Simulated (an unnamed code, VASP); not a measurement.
## LiPd3: VASP beside the unnamed code

```
Li Pd
1.0
     3.85000    0.00000    0.00000
     0.00000    3.85000    0.00000
     0.00000    0.00000    3.85000
Li Pd
1 3
Direct
  0.00000 0.00000 0.00000
  0.00000 0.50000 0.50000
  0.50000 0.00000 0.50000
  0.50774 0.46687 0.01898
```

Alike in both runs: task single point; functional LDA; k mesh 10 × 10 × 10; occupations gaussian, width 0.05 eV; no spin polarisation.

|  | VASP | unnamed code |
| --- | --- | --- |
| version | VASP 6.6.1 | unnamed code |
| potentials or method | VASP PAW LDA potentials, release 64 (Li_sv, Pd) | scalar-relativistic, plane waves, PAW |
| plane-wave cutoff (eV) | 750 | 420 |
| valence electrons in the cell | 33 | 57 |

|  | VASP | unnamed code | unnamed code less VASP |
| --- | --- | --- | --- |
| gap on the k mesh at the Fermi level (eV) | none | none | - |
| pressure (GPa) | -7.4 | -7.6 | -0.16 |
| traceless stress, the component that is largest in VASP (GPa) | -0.71 | -0.72 | -0.012 |
| rms of the force components (eV/Å) | 0.434 | 0.436 | +0.0020 |

LDA's correlation is that of Perdew and Zunger in VASP and of Perdew and Wang (1992) in the unnamed code. Atom by atom the forces differ by 0.002 eV/Å (rms over components). A gap of «none» marks a metal or a gap that the smearing closes. VASP's potentials hold 33 valence electrons a cell and the unnamed code's 57, so a difference there can come from the potentials and not from the codes.

How long it took:

- unnamed code: 133 s of wall time on 1 thread of an Arm Neoverse V1, started by `dft run input.yaml --threads 1 --pin off --max-ram 2560MiB --backend cpu --events-out ev --progress --plain --runs-dir out`.

Each time is that of a single run on a host shared with other jobs, which can slow it. A run may also have computed things that aren't shown. The unnamed code was a development build. These times show the scale of the cost.
